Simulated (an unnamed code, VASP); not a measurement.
# Two plane-wave programs on Pd

Contents of INCAR:

```
ALGO = Normal
EDIFF = 1E-6
ENCUT = 500
GGA = RP
GGA_COMPAT = False
ISIF = 2
ISMEAR = -1
ISPIN = 2
LASPH = True
LCHARG = False
LMAXMIX = 4
LORBIT = 11
LREAL = False
LWAVE = False
MAGMOM = 0.5 0.5 -0.5 -0.5
NBANDS = 32
NELM = 200
PREC = Accurate
SIGMA = 0.05
```

The input KPOINTS:

```
k-points
0
Gamma
  17 17 5
```

The input POSCAR:

```
Pd
1.0
    2.8055080290      0.0000000000      0.0000000000
   -1.4027540145      2.4296412237      0.0000000000
    0.0000000000      0.0000000000      9.2794673455
Pd
4
Direct
    1.0000000000      1.0000000000      0.0000000000
    1.0000000000      1.0000000000      0.5000000000
    0.3333333333      0.6666666667      0.2500000000
    0.6666666667      0.3333333333      0.7500000000
```

Input for the unnamed code:

```yaml
crystal:
  lattice:
    - [2.805508029, 0.0, 0.0]
    - [-1.4027540145, 2.4296412237, 0.0]
    - [0.0, 0.0, 9.2794673455]
  atoms:
    - { symbol: Pd, position: [1.0, 1.0, 0.0], spin: 0.5 }
    - { symbol: Pd, position: [1.0, 1.0, 0.5], spin: 0.5 }
    - { symbol: Pd, position: [0.3333333333, 0.6666666667, 0.25], spin: -0.5 }
    - { symbol: Pd, position: [0.6666666667, 0.3333333333, 0.75], spin: -0.5 }
hamiltonian:
  xc: rpbe
  pseudopotentials:
    kind: paw
    paw:
      Pd: "pseudopotentials/Pd.paw"
basis:
  ecutwfc: 420
  fft_grid_basis: typed
kpoints:
  mp_grid: { grid: [17, 17, 5], shift: [0, 0, 0] }
magnetization:
  spin_polarized: true
scf:
  occupations: { method: fermi_dirac, width: 0.05 }
```

Alike in both runs: task single point; functional RPBE; k mesh 17 × 17 × 5; occupations fermi-dirac, width 0.05 eV; collinear spin.

```csv
,VASP,unnamed code
version,VASP 6.6.1,unnamed code
potentials or method,"VASP PAW PBE potentials, release 64 (Pd)","plane waves (420 eV) with PAW, scalar-relativistic"
plane-wave cutoff (eV),500,420
valence electrons in the cell,40,72
```

|  | VASP | unnamed code | unnamed code less VASP |
| --- | --- | --- | --- |
| net moment per atom (μB) | 0.00 | 0.38 | +0.375 |
| size of the moment on the site where the two differ most (μB) | 0.01 | 0.39 | +0.390 |

The net moments are unlike, so the other rows may belong to different states. VASP's potentials were made for PBE, not for RPBE. Site moments also hang on the region over which each program counts them. VASP's potentials hold 40 valence electrons a cell and the unnamed code's 72, so a difference there can come from the potentials and not from the codes. The unnamed code's warnings: seeded moment not kept.
